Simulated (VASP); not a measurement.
Here is a VASP 6.6.1 calculation.

INCAR

```
PREC = Accurate
ENCUT = 600
EDIFF = 1E-7
ISMEAR = 0
SIGMA = 0.1
LREAL = False
LASPH = True
NELM = 200
ALGO = Normal
ISIF = 3
LWAVE = False
LCHARG = False
ISPIN = 2
MAGMOM = -0.03 -0.03 0.15 0.15 0.15 0.15
LORBIT = 11
LMAXMIX = 4
GGA = PS
IBRION = 2
NSW = 100
EDIFFG = -0.005
GGA_COMPAT = False
NELMIN = 4
KPAR = 4
```

File KPOINTS:

```
Automatic mesh
0
Gamma
  10 10 10
```

Contents of POSCAR:

```
TiCo2
1.0
    0.0000000000      3.2763183212      3.2763183212
    3.2763183212      0.0000000000      3.2763183212
    3.2763183212      3.2763183212      0.0000000000
Ti Co
2 4
Direct
    0.5000000000      0.5000000000      0.5000000000
    0.7500000000      0.7500000000      0.7500000000
    0.1250000000      0.1250000000      0.1250000000
    0.6250000000      0.1250000000      0.1250000000
    0.1250000000      0.1250000000      0.6250000000
    0.1250000000      0.6250000000      0.1250000000
```

Potentials or basis: VASP PAW PBE potentials, release 64 (Ti_sv, Co).

The run is started by

```bash
$ cat potpaw_PBE.64/Ti_sv/POTCAR potpaw_PBE.64/Co/POTCAR > POTCAR
$ mpirun -np 4 vasp_std > vasp.out
```

Question: What does it give for the relaxed volume?

Answer: 11.68 Å³/atom.

Question: Estimate the net moment.

Answer: 0.00 μB per cell.

Question: What does it give for the space group after relaxing (to 0.1 Å)?

Answer: Fd-3m (No. 227).

Question: Predict the band gap on the k mesh.

Answer: Zero (filled and empty bands overlap).

Step by step:
```tsv
step	energy change (eV)	largest force (eV/Å)	pressure (GPa)	volume (Å³)
1	0.0000	0.0000	-0.76	70.34
2	0.0006	0.0000	1.10	69.77
3	-0.0005	0.0000	0.01	70.11
```

Caveat: the PAW data sets were made with another functional, which shifts forces and pressure a little.

Run time: the PBEsol cell relaxation behind this (6 atoms in its input) took 3.6 min of wall time on 4 MPI ranks of Intel Xeon 6975P-C (Granite Rapids). The host was shared with other jobs.
